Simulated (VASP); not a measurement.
# Sr3Ga (P-6m2) in VASP: notebook

The runs below take Sr3Ga through single point, with PBE.

Program: VASP 6.6.1. These are calculated values, not measurements. Logs are shortened: lines on timing, memory, paths and dates and some standing lists are left out, and cuts for length are marked.

### 1 The cell of the first run

Symmetry: P-6m2, No. 187, hexagonal system. Conventional cell: a = 3.797 Å, b = 3.797 Å, c = 11.705 Å, α = 90.00°, β = 90.00°, γ = 120.00°. Within 4.9 Å of Sr (site symmetry -6m2) lie 12 Sr at 3.73 to 3.80 Å. Within 4.7 Å of Sr (site symmetry 3m) lie 3 Ga at 3.59 Å and 9 Sr at 3.73 to 3.80 Å. Ga (site symmetry -6m2) has 6 Sr at 3.59 Å and 6 Ga at 3.80 Å within 4.7 Å.

### 2 Single point, PBE (Mg replaced by Sr, lengths x 1.178, strained)

The input, INCAR:

```
SYSTEM = Sr3Ga
PREC     = Accurate       ! precision mode
ENCUT    = 520            ! plane-wave cutoff, eV
EDIFF    = 1E-7           ! SCF threshold, eV
ISMEAR   = 0              ! smearing method
SIGMA    = 0.1            ! smearing width, eV
LREAL    = .FALSE.        ! projectors in reciprocal space
LASPH    = .TRUE.         ! aspherical terms in the spheres
NELM     = 100            ! most SCF steps
ALGO     = Fast           ! electronic algorithm
ISIF     = 2              ! what is computed and relaxed
LWAVE    = .FALSE.        ! write WAVECAR
LCHARG   = .FALSE.        ! write CHGCAR
GGA      = PE             ! functional
NBANDS   = 30             ! bands
```

The input, KPOINTS:

```
Automatic mesh
0
G
  12 12 4
  0 0 0
```

The input, POSCAR:

```
Sr3Ga
1.0
    3.7974247407      0.0000000000      0.0000000000
   -1.8987123704      3.2886662944      0.0000000000
    0.0000000000      0.0000000000     11.7054973812
Sr Ga
3 1
Direct
    0.6666666700      0.3333333300      0.0000000000
    0.0000000000      0.0000000000      0.7424660000
    0.0000000000      0.0000000000      0.2575340000
    0.6666666700      0.3333333300      0.5000000000
```

Potentials or basis: VASP PAW PBE potentials, release 64 (Sr_sv, Ga_d).

Command:

```
cat potpaw_PBE.64/Sr_sv/POTCAR potpaw_PBE.64/Ga_d/POTCAR > POTCAR
mpirun -np 1 vasp_std > vasp.out
```

OUTCAR:

```text
SYSTEM = Sr3Ga
   PREC = Accurate
   ENCUT = 520
   EDIFF = 1E-7
   ISMEAR = 0
   LREAL = .FALSE.
   LASPH = .TRUE.
   NELM = 100
   ISIF = 2
   GGA = PE

 ion  position               nearest neighbor table
   1  0.667  0.333  0.000-   2 3.73   3 3.73   2 3.73   3 3.73   2 3.73   3 3.73
   2  0.000  0.000  0.742-   4 3.59   4 3.59   4 3.59   1 3.73   1 3.73   1 3.73
   3  0.000  0.000  0.258-   4 3.59   4 3.59   4 3.59   1 3.73   1 3.73   1 3.73
   4  0.667  0.333  0.500-   2 3.59   3 3.59   2 3.59   3 3.59   2 3.59   3 3.59

  LATTYP: Found a hexagonal cell.
 ALAT       =     3.7974247407
 C/A-ratio  =     3.0824830459

  Lattice vectors:

 A1 = (   3.7974247407,   0.0000000000,   0.0000000000)
 A2 = (  -1.8987123704,   3.2886662944,   0.0000000000)
 A3 = (   0.0000000000,   0.0000000000,  11.7054973812)

Analysis of symmetry for initial positions (statically):
=====================================================================
 Subroutine PRICEL returns:
 Original cell was already a primitive cell.

 Routine SETGRP: Setting up the symmetry group for a
 hexagonal supercell.

 Subroutine GETGRP returns: Found 12 space group operations
 (whereof 12 operations were pure point group operations)
 out of a pool of 24 trial point group operations.

The static configuration has the point symmetry D_3h.

Analysis of symmetry for dynamics (positions and initial velocities):
=====================================================================
 Subroutine PRICEL returns:
 Original cell was already a primitive cell.

 Routine SETGRP: Setting up the symmetry group for a
 hexagonal supercell.

 Subroutine GETGRP returns: Found 12 space group operations
 (whereof 12 operations were pure point group operations)
 out of a pool of 24 trial point group operations.

The dynamic configuration has the point symmetry D_3h.

 Subroutine INISYM returns: Found 12 space group operations
 (whereof 12 operations are pure point group operations),
 and found     1 'primitive' translations

----------------------------------------------------------------------------------------

                                     Primitive cell

  volume of cell :     146.1837

  direct lattice vectors                    reciprocal lattice vectors
     3.797424741  0.000000000  0.000000000     0.263336358  0.152037317  0.000000000
    -1.898712370  3.288666294  0.000000000     0.000000000  0.304074634  0.000000000
     0.000000000  0.000000000 11.705497381     0.000000000  0.000000000  0.085429945

  length of vectors
     3.797424741  3.797424741 11.705497381     0.304074634  0.304074634  0.085429945

  position of ions in fractional coordinates (direct lattice)
     0.666666670  0.333333330  0.000000000
     0.000000000  0.000000000  0.742466000
     0.000000000  0.000000000  0.257534000
     0.666666670  0.333333330  0.500000000

  ion indices of the primitive-cell ions
   primitive index   ion index
                 1           1
                 2           2
                 3           3
                 4           4

----------------------------------------------------------------------------------------

 KPOINTS: Automatic mesh

Automatic generation of k-mesh.
 Grid dimensions read from file:
 generate k-points for:   12   12    4

 Generating k-lattice:

  Cartesian coordinates                     Fractional coordinates (reciprocal lattice)
     0.021944696  0.012669776  0.000000000     0.083333333  0.000000000  0.000000000
     0.000000000  0.025339553  0.000000000     0.000000000  0.083333333  0.000000000
     0.000000000  0.000000000  0.021357486     0.000000000  0.000000000  0.250000000

  Length of vectors
     0.025339553  0.025339553  0.021357486

  Shift w.r.t. Gamma in fractional coordinates (k-lattice)
     0.000000000  0.000000000  0.000000000

 Subroutine IBZKPT returns following result:
 ===========================================

 Found     57 irreducible k-points:

 Following reciprocal coordinates:
            Coordinates               Weight
  0.000000  0.000000  0.000000      1.000000
  0.083333  0.000000  0.000000      6.000000
  0.166667  0.000000  0.000000      6.000000
  0.250000  0.000000  0.000000      6.000000
  0.333333  0.000000  0.000000      6.000000
  0.416667 -0.000000  0.000000      6.000000
[... 16 lines left out ...]
  0.250000  0.000000  0.250000     12.000000
  0.333333  0.000000  0.250000     12.000000
 [... further k-points ...]
   k-points           NKPTS =     57   k-points in BZ     NKDIM =     57   number of bands    NBANDS=     30
   number of dos      NEDOS =    301   number of ions     NIONS =      4
   total plane-waves  NPLWV =  70560
   dimension x,y,z NGX =    28 NGY =   28 NGZ =   90
   dimension x,y,z NGXF=    56 NGYF=   56 NGZF=  180
   ions per type =               3   1
   NGX,Y,Z   is equivalent  to a cutoff of  12.26, 12.26, 12.78 a.u.
   NGXF,Y,Z  is equivalent  to a cutoff of  24.52, 24.52, 25.56 a.u.
 SYSTEM =  Sr3Ga
   PREC   = accura    normal or accurate (medium, high low for compatibility)
   ISTART =      0    job   : 0-new  1-cont  2-samecut
   ICHARG =      2    charge: 1-file 2-atom 10-const
   ISPIN  =      1    spin polarized calculation?
   LNONCOLLINEAR =      F non collinear calculations
   LSORBIT =      F    spin-orbit coupling
   LASPH  =      T    aspherical Exc in radial PAW
   ENCUT  =  520.0 eV  38.22 Ry    6.18 a.u.   7.06  7.06 21.76*2*pi/ulx,y,z
   NELM   =    100;   NELMIN=  2; NELMDL= -5     # of ELM steps
   EDIFF  = 0.1E-06   stopping-criterion for ELM
   LREAL  =      F    real-space projection
   EDIFFG = 0.1E-05   stopping-criterion for IOM
   NSW    =      0    number of steps for IOM
   IBRION =     -1    ionic relax: 0-MD 1-quasi-New 2-CG
   NFREE  =      0    steps in history (QN), initial steepest desc. (CG)
   ISIF   =      2    stress and relaxation
   ISYM   =      2    0-nonsym 1-usesym 2-fastsym
   POTIM  = 0.5000    time-step for ionic-motion
   TEBEG  =    0.0;   TEEND  =   0.0 temperature during run
   PSTRESS=    0.0 pullay stress
   NELECT =      43.0000    total number of electrons
   NUPDOWN=      -1.0000    fix difference up-down
   EMIN   =  10.00;   EMAX   =-10.00  energy-range for DOS
   EFERMI =   0.00;   METHOD = LEGACY
   ISMEAR =     0;   SIGMA  =   0.10  broadening in eV -4-tet -1-fermi 0-gaus
   EFERMI_NEDOS =   21; number of points for ismear=-14 and -15
   IALGO  =     68    algorithm
   IMIX   =      4    mixing-type and parameters
     AMIX     =   0.40;   BMIX     =  1.00
     AMIX_MAG =   1.60;   BMIX_MAG =  1.00
  volume/ion in A,a.u.               =      36.55       246.62
  Fermi-wavevector in a.u.,A,eV,Ry     =   1.088758  2.057454 16.128265  1.185394
  Thomas-Fermi vector in A             =   2.224947
   LORBIT       =      0    0 simple, 1 ext, 2 COOP (PROOUT), +10 PAW based schemes
   GGA     = PE    functional components
   LHFCALC =     F    Hartree Fock is set to
   AEXX    =    0.0000 exact exchange contribution
   IVDW    =     0    specifies the selected vdW correction
   LEPSILON=     F    determine dielectric tensor
   LRPA    =     F    only Hartree local field effects (RPA)
 non-spin polarized calculation
 RMM-DIIS sequential band-by-band and
 Gauss-broadening in eV      SIGMA  =   0.10
  energy-cutoff  :      520.00
  volume of cell :      146.18
 maximum number of plane-waves:      3965
   NGX = 15   NGY = 15   NGZ = 43

 number of electron      43.0000000 magnetization

 Free energy of the ion-electron system (eV)
  ---------------------------------------------------
  ext. energy  EPLUGINS =         0.00000000
  ---------------------------------------------------
  free energy    TOTEN  =        -7.03014444 eV

  energy without entropy =       -7.01064916  energy(sigma->0) =       -7.02039680

 E-fermi :   2.6815     XC(G=0):  -8.5596

 val. band max:        2.6806482959   @ k =   0.4167  -0.0000   0.0000
 cond. band min:       2.6849972296   @ k =   0.2500   0.1667   0.5000
 fundamental gap:      0.0043489337
 Fermi energy:         2.6814512968

 k-point     1 :       0.0000    0.0000    0.0000
  band No.  band energies     occupation
      1     -33.2766      2.00000
      2     -33.2676      2.00000
      3     -33.1657      2.00000
      4     -15.5496      2.00000
      5     -15.3230      2.00000
      6     -15.0992      2.00000
[... 22 lines left out ...]
     29       5.7753      0.00000
     30       5.7753      0.00000

 k-point     2 :       0.0833    0.0000    0.0000
  band No.  band energies     occupation
      1     -33.2731      2.00000
      2     -33.2646      2.00000
      3     -33.1631      2.00000
      4     -15.5387      2.00000
      5     -15.3236      2.00000
      6     -15.1318      2.00000
[... 22 lines left out ...]
     29       5.5855      0.00000
     30       5.8851      0.00000

 k-point     3 :       0.1667    0.0000    0.0000
  band No.  band energies     occupation
      1     -33.2635      2.00000
      2     -33.2564      2.00000
      3     -33.1562      2.00000
      4     -15.5101      2.00000
      5     -15.3342      2.00000
      6     -15.2190      2.00000
[... 22 lines left out ...]
     29       5.8188      0.00000
     30       6.1663      0.00000

 k-point     4 :       0.2500    0.0000    0.0000
  band No.  band energies     occupation
      1     -33.2503      2.00000
      2     -33.2452      2.00000
      3     -33.1468      2.00000
      4     -15.4844      2.00000
      5     -15.3889      2.00000
      6     -15.3263      2.00000
[... 616 lines left out ...]
     29       5.8181      0.00000
     30       6.0765      0.00000

 k-point    23 :       0.2500    0.0000    0.2500
  band No.  band energies     occupation
      1     -33.2503      2.00000
      2     -33.2452      2.00000
      3     -33.1467      2.00000
      4     -15.4848      2.00000
      5     -15.3877      2.00000
      6     -15.3261      2.00000
[... 22 lines left out ...]
     29       5.9599      0.00000
     30       6.0096      0.00000

 k-point    24 :       0.3333    0.0000    0.2500
  band No.  band energies     occupation
      1     -33.2370      2.00000
      2     -33.2339      2.00000
      3     -33.1373      2.00000
      4     -15.5227      2.00000
      5     -15.4898      2.00000
      6     -15.4226      2.00000
[... 22 lines left out ...]
     29       5.9154      0.00000
     30       5.9944      0.00000

 [... further k-points ...]

------------------------ aborting loop because EDIFF is reached ----------------------------------------

  FORCE on cell =-STRESS in cart. coord.  units (eV):
  Direction    XX          YY          ZZ          XY          YZ          ZX
  --------------------------------------------------------------------------------------
  -------------------------------------------------------------------------------------
  Total        3.8901305      3.8901305      2.0641961     -0.0000000      0.0000000      0.0000000
  in kB       42.6359451     42.6359451     22.6236501     -0.0000000      0.0000000      0.0000000
  external PRESSURE =      35.9651801 kB  Pullay stress =       0.0000000 kB

 VOLUME and BASIS-vectors are now :
 -----------------------------------------------------------------------------
  energy-cutoff  :      520.00
  volume of cell :      146.18
      direct lattice vectors                 reciprocal lattice vectors
     3.797424741  0.000000000  0.000000000     0.263336358  0.152037317  0.000000000
    -1.898712370  3.288666294  0.000000000     0.000000000  0.304074634  0.000000000
     0.000000000  0.000000000 11.705497381     0.000000000  0.000000000  0.085429945

 POSITION                                       TOTAL-FORCE (eV/Angst)
 -----------------------------------------------------------------------------------
      1.89871      1.09622      0.00000        -0.000000      0.000000      0.000000
      0.00000      0.00000      8.69093        -0.000000      0.000000     -1.313751
      0.00000      0.00000      3.01456        -0.000000      0.000000      1.313751
      1.89871      1.09622      5.85275         0.000000     -0.000000      0.000000
 -----------------------------------------------------------------------------------
    total drift:                               -0.000025      0.000015      0.000000

  FREE ENERGIE OF THE ION-ELECTRON SYSTEM (eV)
  ---------------------------------------------------
  free  energy   TOTEN  =        -7.0301444429 eV

  energy  without entropy=       -7.0106491642  energy(sigma->0) =       -7.02039680
```

It took 7.1 min on 1 thread of Intel Xeon 6975P-C (Granite Rapids), shared host; peak memory 0.4 GiB.

What came out:

| Item | Value |
| --- | --- |
| Free energy | -7.0301 eV |
| Pressure | 3.6 GPa |
| Largest force | 1.314 eV/Å |
| Band gap on the k mesh | zero (an odd number of electrons rules out a gap without spin polarisation) |

Forces on the atoms (eV/Å):
```
Sr   0.000  0.000  0.000
Sr   0.000  0.000 -1.314
Sr   0.000  0.000  1.314
Ga   0.000  0.000  0.000
```

Caveat: the cell differs from its parent crystal (Mg replaced by Sr, lengths x 1.178, strained); the cell stands under pressure; forces of over 1 eV/Å act on the atoms, so gaps and moduli don't describe the material at rest.

### 3 Single point, PBE (Mg replaced by Sr, lengths x 1.178, strained)

The input, INCAR:

```
PREC = Accurate
ENCUT = 520
EDIFF = 1E-6
ISMEAR = 0
SIGMA = 0.1
LREAL = F
LASPH = T
NELM = 100
ALGO = Normal
ISIF = 2
LWAVE = F
LCHARG = T
GGA = PE
LELF = T
LVHAR = T
NBANDS = 30
```

The input, KPOINTS:

```
Automatic mesh
0
Gamma
  6 6 2
```

POSCAR is that of step 2.

Potentials or basis: VASP PAW PBE potentials, release 64 (Sr_sv, Ga_d).

Command:

```
cat potpaw_PBE.64/Sr_sv/POTCAR potpaw_PBE.64/Ga_d/POTCAR > POTCAR
mpirun -np 1 vasp_std > vasp.out
```

Wall time 39 s (1 thread of Intel Xeon 6975P-C (Granite Rapids), shared host); peak memory 0.26 GiB.

The run converged. Its results:

```
Free energy            : -7.0238 eV
Pressure               : 3.5 GPa
Largest force          : 1.352 eV/Å
Band gap on the k mesh : zero (an odd number of electrons rules out a gap without spin polarisation)
```

Forces in eV/Å, atoms in the order of the input:
```
Sr   0.000  0.000  0.000
Sr   0.000  0.000 -1.352
Sr   0.000  0.000  1.352
Ga   0.000  0.000  0.000
```

Stress tensor (GPa, compression positive):
```
4.08 0.00 0.00
0.00 4.08 0.00
0.00 0.00 2.30
```

Levels at points of the mesh, in eV from the Fermi level:
```
           k point  band 19  band 20  band 21  band 22  band 23  band 24
(0.00, 0.00, 0.00)    -3.45    -2.99    -1.22     0.18     1.65     2.35
(0.50, 0.00, 0.00)    -1.72    -1.02    -0.87    -0.07     0.24     0.35
(0.00, 0.00, 0.50)    -3.80    -2.02    -1.97     0.30     1.46     2.57
(0.50, 0.00, 0.50)    -1.67    -1.03    -0.81    -0.45     0.24     0.54
```

Caveat: the cell differs from its parent crystal (Mg replaced by Sr, lengths x 1.178, strained); the cell stands under pressure; forces of over 1 eV/Å act on the atoms, so gaps and moduli don't describe the material at rest.

### 4 Single point, PBE

The input, INCAR:

```
SYSTEM = Sr3Ga
ALGO = Fast
EDIFF = 1E-7
ENCUT = 520
GGA = PE
ISIF = 2
ISMEAR = 0
LASPH = .TRUE.
LCHARG = .FALSE.
LREAL = .FALSE.
LWAVE = .FALSE.
NBANDS = 30
NELM = 100
PREC = Accurate
SIGMA = 0.1
```

The input, KPOINTS:

```
k-points
0
G
  12 12 4
  0 0 0
```

POSCAR is that of step 3.

Command:

```
cat potpaw_PBE.64/Sr_sv/POTCAR potpaw_PBE.64/Ga_d/POTCAR > POTCAR
mpirun -np 1 vasp_std > vasp.out
```

Run time: 7.2 min. Hardware: 1 thread of Intel Xeon 6975P-C (Granite Rapids), shared host; peak memory 0.4 GiB.

It converged, with:

```yaml
Free_energy: -7.0301 eV
Pressure: 3.6 GPa
Largest_force: 1.314 eV/Å
Band_gap_on_the_k_mesh: zero (an odd number of electrons rules out a gap without spin polarisation)
```

Forces in eV/Å, atoms in the order of the input:
```
Sr   0.000  0.000  0.000
Sr   0.000  0.000 -1.314
Sr   0.000  0.000  1.314
Ga   0.000  0.000  0.000
```

Stress tensor (GPa, compression positive):
```
4.26 0.00 0.00
0.00 4.26 0.00
0.00 0.00 2.26
```

Levels at points of the mesh, in eV from the Fermi level:
```csv
k point,band 17,band 18,band 19,band 20,band 21,band 22,band 23,band 24,band 25,band 26
"(0.00, 0.00, 0.00)",-14.62,-6.63,-3.41,-2.97,-1.18,0.20,1.69,2.40,2.61,2.61
"(0.50, 0.00, 0.00)",-14.60,-4.66,-1.72,-0.99,-0.82,-0.05,0.25,0.39,0.49,1.91
"(0.00, 0.00, 0.50)",-14.62,-6.62,-3.76,-1.98,-1.94,0.32,1.50,2.61,2.66,2.66
"(0.50, 0.00, 0.50)",-14.60,-4.66,-1.68,-0.98,-0.78,-0.41,0.27,0.58,0.59,1.87
```

Caveat: the cell stands under pressure; forces of over 1 eV/Å act on the atoms, so gaps and moduli don't describe the material at rest.
